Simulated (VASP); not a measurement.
# TiW2N3 (P-62m) in VASP: notebook

The runs below take TiW2N3 through single point, with PBE.

Program: VASP 6.6.1. These are calculated values, not measurements. Logs are shortened: lines on timing, memory, paths and dates and some standing lists are left out, and cuts for length are marked.

## Step 1: The cell of the first run

Symmetry: P-62m, No. 189, hexagonal system. Conventional cell: a = 4.974 Å, b = 4.974 Å, c = 2.814 Å, α = 90.00°, β = 90.00°, γ = 120.00°. Within 2.9 Å of Ti (site symmetry -62m) lie 6 N at 2.17 Å and 2 Ti at 2.81 Å and 6 W at 2.87 Å. W (site symmetry -6) has 6 N at 2.18 Å and 5 W at 2.81 to 2.87 Å and 3 Ti at 2.87 Å within 2.9 Å. N (site symmetry m2m) has 2 Ti at 2.17 Å and 4 W at 2.18 Å and 8 N at 2.81 to 2.88 Å within 2.9 Å.

## Step 2: Single point, PBE

File INCAR:

```
PREC = Accurate
ENCUT = 600
EDIFF = 1E-6
ISMEAR = 0
SIGMA = 0.1
LREAL = False
LASPH = True
NELM = 120
ALGO = Normal
ISIF = 2
LWAVE = False
LCHARG = True
GGA = PE
LELF = True
LVHAR = True
NBANDS = 36
GGA_COMPAT = False
```

File KPOINTS:

```
regular mesh
0
Gamma
  12 12 14
```

File POSCAR:

```
TiW2N3
1.0
    4.9744196388      0.0000000000      0.0000000000
   -2.4872098194      4.3079737763      0.0000000000
    0.0000000000      0.0000000000      2.8143650522
Ti W N
1 2 3
Direct
    0.0000000000      0.0000000000      0.5000000000
    0.6666666667      0.3333333333      0.5000000000
    0.3333333333      0.6666666667      0.5000000000
    0.6675789703      0.0000000000      0.0000000000
    0.3324210297      0.3324210297      0.0000000000
    0.0000000000      0.6675789703      0.0000000000
```

Potentials or basis: VASP PAW PBE potentials, release 64 (Ti_sv, W_sv, N).

On the command line:

```
cat potpaw_PBE.64/Ti_sv/POTCAR potpaw_PBE.64/W_sv/POTCAR potpaw_PBE.64/N/POTCAR > POTCAR
mpirun -np 1 vasp_std > vasp.out
```

OUTCAR:

```text
PREC = Accurate
   ENCUT = 600
   EDIFF = 1E-6
   ISMEAR = 0
   LREAL = False
   LASPH = True
   NELM = 120
   ISIF = 2
   GGA = PE

 ion  position               nearest neighbor table
   1  0.000  0.000  0.500-   4 2.17   4 2.17   6 2.17   5 2.17   5 2.17   6 2.17   2 2.87   3 2.87
                             2 2.87   3 2.87   2 2.87   3 2.87
   2  0.667  0.333  0.500-   4 2.18   4 2.18   6 2.18   6 2.18   5 2.18   5 2.18   3 2.87   1 2.87
                             3 2.87   1 2.87   1 2.87   3 2.87
   3  0.333  0.667  0.500-   6 2.18   6 2.18   4 2.18   4 2.18   5 2.18   5 2.18   1 2.87   2 2.87
                             2 2.87   1 2.87   1 2.87   2 2.87
   4  0.668  0.000  0.000-   1 2.17   1 2.17   2 2.18   2 2.18   3 2.18   3 2.18
   5  0.332  0.332  0.000-   1 2.17   1 2.17   2 2.18   2 2.18   3 2.18   3 2.18
   6  0.000  0.668  0.000-   1 2.17   1 2.17   3 2.18   3 2.18   2 2.18   2 2.18

  LATTYP: Found a hexagonal cell.
 ALAT       =     4.9744196388
 C/A-ratio  =     0.5657675179

  Lattice vectors:

 A1 = (   4.9744196388,   0.0000000000,   0.0000000000)
 A2 = (  -2.4872098194,   4.3079737763,   0.0000000000)
 A3 = (   0.0000000000,   0.0000000000,   2.8143650522)

Analysis of symmetry for initial positions (statically):
=====================================================================
 Subroutine PRICEL returns:
 Original cell was already a primitive cell.

 Routine SETGRP: Setting up the symmetry group for a
 hexagonal supercell.

 Subroutine GETGRP returns: Found 12 space group operations
 (whereof 12 operations were pure point group operations)
 out of a pool of 24 trial point group operations.

The static configuration has the point symmetry D_3h.

Analysis of symmetry for dynamics (positions and initial velocities):
=====================================================================
 Subroutine PRICEL returns:
 Original cell was already a primitive cell.

 Routine SETGRP: Setting up the symmetry group for a
 hexagonal supercell.

 Subroutine GETGRP returns: Found 12 space group operations
 (whereof 12 operations were pure point group operations)
 out of a pool of 24 trial point group operations.

The dynamic configuration has the point symmetry D_3h.

 Subroutine INISYM returns: Found 12 space group operations
 (whereof 12 operations are pure point group operations),
 and found     1 'primitive' translations

----------------------------------------------------------------------------------------

                                     Primitive cell

  volume of cell :      60.3109

  direct lattice vectors                    reciprocal lattice vectors
     4.974419639  0.000000000  0.000000000     0.201028476  0.116063845  0.000000000
    -2.487209819  4.307973776  0.000000000     0.000000000  0.232127690  0.000000000
     0.000000000  0.000000000  2.814365052     0.000000000  0.000000000  0.355319932

  length of vectors
     4.974419639  4.974419639  2.814365052     0.232127690  0.232127690  0.355319932

  position of ions in fractional coordinates (direct lattice)
     0.000000000  0.000000000  0.500000000
     0.666666667  0.333333333  0.500000000
     0.333333333  0.666666667  0.500000000
     0.667578970  0.000000000  0.000000000
     0.332421030  0.332421030  0.000000000
     0.000000000  0.667578970  0.000000000

  ion indices of the primitive-cell ions
   primitive index   ion index
                 1           1
                 2           2
                 3           3
                 4           4
                 5           5
                 6           6

----------------------------------------------------------------------------------------

 KPOINTS: regular mesh

Automatic generation of k-mesh.
 Grid dimensions read from file:
 generate k-points for:   12   12   14

 Generating k-lattice:

  Cartesian coordinates                     Fractional coordinates (reciprocal lattice)
     0.016752373  0.009671987  0.000000000     0.083333333  0.000000000  0.000000000
     0.000000000  0.019343974  0.000000000     0.000000000  0.083333333  0.000000000
     0.000000000  0.000000000  0.025379995     0.000000000  0.000000000  0.071428571

  Length of vectors
     0.019343974  0.019343974  0.025379995

  Shift w.r.t. Gamma in fractional coordinates (k-lattice)
     0.000000000  0.000000000  0.000000000

 Subroutine IBZKPT returns following result:
 ===========================================

 Found    152 irreducible k-points:

 Following reciprocal coordinates:
            Coordinates               Weight
  0.000000  0.000000  0.000000      1.000000
  0.083333 -0.000000  0.000000      6.000000
  0.166667  0.000000  0.000000      6.000000
  0.250000  0.000000  0.000000      6.000000
  0.333333  0.000000  0.000000      6.000000
  0.416667 -0.000000  0.000000      6.000000
[... 16 lines left out ...]
  0.250000  0.000000  0.071429     12.000000
  0.333333  0.000000  0.071429     12.000000
 [... further k-points ...]
   k-points           NKPTS =    152   k-points in BZ     NKDIM =    152   number of bands    NBANDS=     36
   number of dos      NEDOS =    301   number of ions     NIONS =      6
   total plane-waves  NPLWV =  38400
   dimension x,y,z NGX =    40 NGY =   40 NGZ =   24
   dimension x,y,z NGXF=    80 NGYF=   80 NGZF=   48
   ions per type =               1   2   3
   NGX,Y,Z   is equivalent  to a cutoff of  13.37, 13.37, 14.18 a.u.
   NGXF,Y,Z  is equivalent  to a cutoff of  26.74, 26.74, 28.35 a.u.
 SYSTEM =  unknown system
   PREC   = accura    normal or accurate (medium, high low for compatibility)
   ISTART =      0    job   : 0-new  1-cont  2-samecut
   ICHARG =      2    charge: 1-file 2-atom 10-const
   ISPIN  =      1    spin polarized calculation?
   LNONCOLLINEAR =      F non collinear calculations
   LSORBIT =      F    spin-orbit coupling
   LASPH  =      T    aspherical Exc in radial PAW
   ENCUT  =  600.0 eV  44.10 Ry    6.64 a.u.   9.94  9.94  5.62*2*pi/ulx,y,z
   NELM   =    120;   NELMIN=  2; NELMDL= -5     # of ELM steps
   EDIFF  = 0.1E-05   stopping-criterion for ELM
   LREAL  =      F    real-space projection
   EDIFFG = 0.1E-04   stopping-criterion for IOM
   NSW    =      0    number of steps for IOM
   IBRION =     -1    ionic relax: 0-MD 1-quasi-New 2-CG
   NFREE  =      0    steps in history (QN), initial steepest desc. (CG)
   ISIF   =      2    stress and relaxation
   ISYM   =      2    0-nonsym 1-usesym 2-fastsym
   POTIM  = 0.5000    time-step for ionic-motion
   TEBEG  =    0.0;   TEEND  =   0.0 temperature during run
   PSTRESS=    0.0 pullay stress
   NELECT =      55.0000    total number of electrons
   NUPDOWN=      -1.0000    fix difference up-down
   EMIN   =  10.00;   EMAX   =-10.00  energy-range for DOS
   EFERMI =   0.00;   METHOD = LEGACY
   ISMEAR =     0;   SIGMA  =   0.10  broadening in eV -4-tet -1-fermi 0-gaus
   EFERMI_NEDOS =   21; number of points for ismear=-14 and -15
   IALGO  =     38    algorithm
   IMIX   =      4    mixing-type and parameters
     AMIX     =   0.40;   BMIX     =  1.00
     AMIX_MAG =   1.60;   BMIX_MAG =  1.00
  volume/ion in A,a.u.               =      10.05        67.83
  Fermi-wavevector in a.u.,A,eV,Ry     =   1.587561  3.000055 34.291444  2.520350
  Thomas-Fermi vector in A             =   2.686700
   LORBIT       =      0    0 simple, 1 ext, 2 COOP (PROOUT), +10 PAW based schemes
   GGA     = PE    functional components
   LHFCALC =     F    Hartree Fock is set to
   AEXX    =    0.0000 exact exchange contribution
   IVDW    =     0    specifies the selected vdW correction
   LEPSILON=     F    determine dielectric tensor
   LRPA    =     F    only Hartree local field effects (RPA)
 non-spin polarized calculation
 Gauss-broadening in eV      SIGMA  =   0.10
  energy-cutoff  :      600.00
  volume of cell :       60.31
 maximum number of plane-waves:      2034
 NGX is ok and might be reduce to    40
   NGX = 19   NGY = 19   NGZ = 11

 number of electron      55.0000008 magnetization

 Free energy of the ion-electron system (eV)
  ---------------------------------------------------
  ext. energy  EPLUGINS =         0.00000000
  ---------------------------------------------------
  free energy    TOTEN  =       -63.26430530 eV

  energy without entropy =      -63.25302315  energy(sigma->0) =      -63.25866422

 E-fermi :  12.4408     XC(G=0): -13.5944

 val. band max:       12.4240031602   @ k =   0.0833   0.0833   0.2857
 cond. band min:      12.4422907084   @ k =   0.4167  -0.0000   0.0714
 fundamental gap:      0.0182875483
 Fermi energy:        12.4407944073

 k-point     1 :       0.0000    0.0000    0.0000
  band No.  band energies     occupation
      1     -63.2857      2.00000
      2     -63.2350      2.00000
      3     -45.1945      2.00000
      4     -27.6941      2.00000
      5     -27.6941      2.00000
      6     -27.4002      2.00000
[... 28 lines left out ...]
     35      14.3063      0.00000
     36      14.6072      0.00000

 k-point     2 :       0.0833   -0.0000    0.0000
  band No.  band energies     occupation
      1     -63.2849      2.00000
      2     -63.2357      2.00000
      3     -45.1945      2.00000
      4     -27.6975      2.00000
      5     -27.6896      2.00000
      6     -27.3988      2.00000
[... 28 lines left out ...]
     35      14.4949      0.00000
     36      14.6404      0.00000

 k-point     3 :       0.1667    0.0000    0.0000
  band No.  band energies     occupation
      1     -63.2827      2.00000
      2     -63.2380      2.00000
      3     -45.1946      2.00000
      4     -27.7063      2.00000
      5     -27.6762      2.00000
      6     -27.3947      2.00000
[... 28 lines left out ...]
     35      14.5046      0.00000
     36      14.6137      0.00000

 k-point     4 :       0.2500    0.0000    0.0000
  band No.  band energies     occupation
      1     -63.2793      2.00000
      2     -63.2415      2.00000
      3     -45.1947      2.00000
      4     -27.7179      2.00000
      5     -27.6545      2.00000
      6     -27.3883      2.00000
[... 28 lines left out ...]
     35      14.7505      0.00000
     36      14.9515      0.00000

 k-point     5 :       0.3333    0.0000    0.0000
  band No.  band energies     occupation
      1     -63.2750      2.00000
      2     -63.2457      2.00000
      3     -45.1948      2.00000
      4     -27.7289      2.00000
      5     -27.6273      2.00000
      6     -27.3804      2.00000
[... 655 lines left out ...]
 k-point    22 :       0.1667    0.0000    0.0714
  band No.  band energies     occupation
      1     -63.2805      2.00000
      2     -63.2358      2.00000
      3     -45.1914      2.00000
      4     -27.7003      2.00000
      5     -27.6703      2.00000
      6     -27.4363      2.00000
[... 28 lines left out ...]
     35      14.5624      0.00000
     36      14.8773      0.00000

 k-point    23 :       0.2500    0.0000    0.0714
  band No.  band energies     occupation
      1     -63.2770      2.00000
      2     -63.2393      2.00000
      3     -45.1915      2.00000
      4     -27.7119      2.00000
      5     -27.6488      2.00000
      6     -27.4297      2.00000
[... 28 lines left out ...]
     35      14.8693      0.00000
     36      15.0418      0.00000

 k-point    24 :       0.3333    0.0000    0.0714
  band No.  band energies     occupation
      1     -63.2728      2.00000
      2     -63.2435      2.00000
      3     -45.1916      2.00000
      4     -27.7228      2.00000
      5     -27.6217      2.00000
      6     -27.4217      2.00000
[... 28 lines left out ...]
     35      14.9697      0.00000
     36      15.2467      0.00000

 [... further k-points ...]

------------------------ aborting loop because EDIFF is reached ----------------------------------------

  FORCE on cell =-STRESS in cart. coord.  units (eV):
  Direction    XX          YY          ZZ          XY          YZ          ZX
  --------------------------------------------------------------------------------------
  -------------------------------------------------------------------------------------
  Total        0.3525024      0.3525024      0.5191007      0.0000000      0.0000000      0.0000000
  in kB        9.3643315      9.3643315     13.7900640      0.0000000      0.0000000      0.0000000
  external PRESSURE =      10.8395756 kB  Pullay stress =       0.0000000 kB

 VOLUME and BASIS-vectors are now :
 -----------------------------------------------------------------------------
  energy-cutoff  :      600.00
  volume of cell :       60.31
      direct lattice vectors                 reciprocal lattice vectors
     4.974419639  0.000000000  0.000000000     0.201028476  0.116063845  0.000000000
    -2.487209819  4.307973776  0.000000000     0.000000000  0.232127690  0.000000000
     0.000000000  0.000000000  2.814365052     0.000000000  0.000000000  0.355319932

 POSITION                                       TOTAL-FORCE (eV/Angst)
 -----------------------------------------------------------------------------------
      0.00000      0.00000      1.40718        -0.000000      0.000000      0.000000
      2.48721      1.43599      1.40718        -0.000000     -0.000000      0.000000
     -0.00000      2.87198      1.40718        -0.000000      0.000000      0.000000
      3.32082      0.00000      0.00000         0.035705     -0.000000      0.000000
      0.82680      1.43206      0.00000        -0.017852     -0.030921      0.000000
     -1.66041      2.87591      0.00000        -0.017852      0.030921      0.000000
 -----------------------------------------------------------------------------------
    total drift:                                0.000000      0.000000     -0.000000

  FREE ENERGIE OF THE ION-ELECTRON SYSTEM (eV)
  ---------------------------------------------------
  free  energy   TOTEN  =       -63.2643052954 eV

  energy  without entropy=      -63.2530231485  energy(sigma->0) =      -63.25866422
```

Wall time 8.8 min (1 thread of Oxide Virtual Turin-like, shared host); peak memory 0.43 GiB.

What came out:

```
Free energy            : -63.2643 eV
Pressure               : 1.1 GPa
Largest force          : 0.036 eV/Å
Band gap on the k mesh : zero (an odd number of electrons rules out a gap without spin polarisation)
```

Forces in eV/Å, atoms in the order of the input:
```
Ti   0.000  0.000  0.000
W    0.000  0.000  0.000
W    0.000  0.000  0.000
N    0.036  0.000  0.000
N   -0.018 -0.031  0.000
N   -0.018  0.031  0.000
```

Levels at points of the mesh, in eV from the Fermi level:
| k point | band 24 | band 25 | band 26 | band 27 | band 28 | band 29 | band 30 | band 31 |
| --- | --- | --- | --- | --- | --- | --- | --- | --- |
| (0.00, 0.00, 0.00) | -5.04 | -3.67 | -0.90 | -0.90 | -0.46 | -0.46 | -0.07 | 0.68 |
| (0.50, 0.00, 0.00) | -4.35 | -4.06 | -3.95 | -2.69 | 0.43 | 0.70 | 0.70 | 1.19 |
| (0.00, 0.00, 0.50) | -4.48 | -2.08 | -2.08 | -0.79 | -0.79 | 1.16 | 1.88 | 1.88 |
| (0.50, 0.00, 0.50) | -4.84 | -3.09 | -2.46 | -1.48 | 0.89 | 1.32 | 1.83 | 2.08 |

Caveat: spin-orbit coupling is left out, which moves the levels of the heavy elements; an odd number of electrons without spin polarisation forces a metal; a magnetic or distorted state may lie lower.

## Step 3: Single point, PBE

File INCAR:

```
PREC = Accurate ; ENCUT = 600
EDIFF = 1E-6 ; ISMEAR = -1
SIGMA = 0.15 ; LREAL = F
LASPH = T ; NELM = 120
ALGO = Normal ; ISIF = 2
LWAVE = F ; LCHARG = F
GGA = PE ; NBANDS = 36
GGA_COMPAT = F
```

File KPOINTS:

```
Automatic mesh
0
Gamma
  12 12 14
```

File POSCAR:

```
TiW2N3
1.0
    4.9739961024      0.0000000000      0.0000000000
   -2.4869980512      4.3076069830      0.0000000000
    0.0000000000      0.0000000000      2.8168353559
Ti W N
1 2 3
Direct
    0.0000000000      0.0000000000      0.5000000000
    0.6666666667      0.3333333333      0.5000000000
    0.3333333333      0.6666666667      0.5000000000
    0.6675369569      0.0000000000      0.0000000000
    0.3324630431      0.3324630431      0.0000000000
    0.0000000000      0.6675369569      0.0000000000
```

Potentials or basis: VASP PAW PBE potentials, release 64 (Ti_sv, W_sv, N).

On the command line:

```
cat potpaw_PBE.64/Ti_sv/POTCAR potpaw_PBE.64/W_sv/POTCAR potpaw_PBE.64/N/POTCAR > POTCAR
mpirun -np 1 vasp_std > vasp.out
```

It took 7.7 min on 1 thread of Oxide Virtual Turin-like, shared host; peak memory 0.43 GiB.

Results (log left out):

```
Free energy            : -63.3402 eV
Pressure               : 1.1 GPa
Largest force          : 0.033 eV/Å
Band gap on the k mesh : zero (an odd number of electrons rules out a gap without spin polarisation)
```

Forces on the atoms (eV/Å):
```
Ti   0.000  0.000  0.000
W    0.000  0.000  0.000
W    0.000  0.000  0.000
N    0.033  0.000  0.000
N   -0.017 -0.029  0.000
N   -0.017  0.029  0.000
```

Stress tensor (GPa, compression positive):
```
0.93 0.00 0.00
0.00 0.93 0.00
0.00 0.00 1.37
```

Levels at points of the mesh, in eV from the Fermi level:
| k point | band 23 | band 24 | band 25 | band 26 | band 27 | band 28 | band 29 | band 30 | band 31 | band 32 |
| --- | --- | --- | --- | --- | --- | --- | --- | --- | --- | --- |
| (0.00, 0.00, 0.00) | -5.39 | -5.00 | -3.64 | -0.86 | -0.86 | -0.43 | -0.43 | -0.02 | 0.73 | 1.12 |
| (0.50, 0.00, 0.00) | -4.99 | -4.31 | -4.01 | -3.90 | -2.65 | 0.46 | 0.72 | 0.73 | 1.22 | 1.26 |
| (0.00, 0.00, 0.50) | -4.43 | -4.43 | -2.05 | -2.05 | -0.76 | -0.76 | 1.18 | 1.92 | 1.92 | 2.68 |
| (0.50, 0.00, 0.50) | -5.39 | -4.79 | -3.06 | -2.43 | -1.45 | 0.92 | 1.34 | 1.87 | 2.12 | 2.69 |

Caveat: spin-orbit coupling is left out, which moves the levels of the heavy elements; an odd number of electrons without spin polarisation forces a metal; a magnetic or distorted state may lie lower.

(Part 1 of 2 ends here.)

The gap in the log of VASP goes by the Fermi energy; the results here count the filled bands.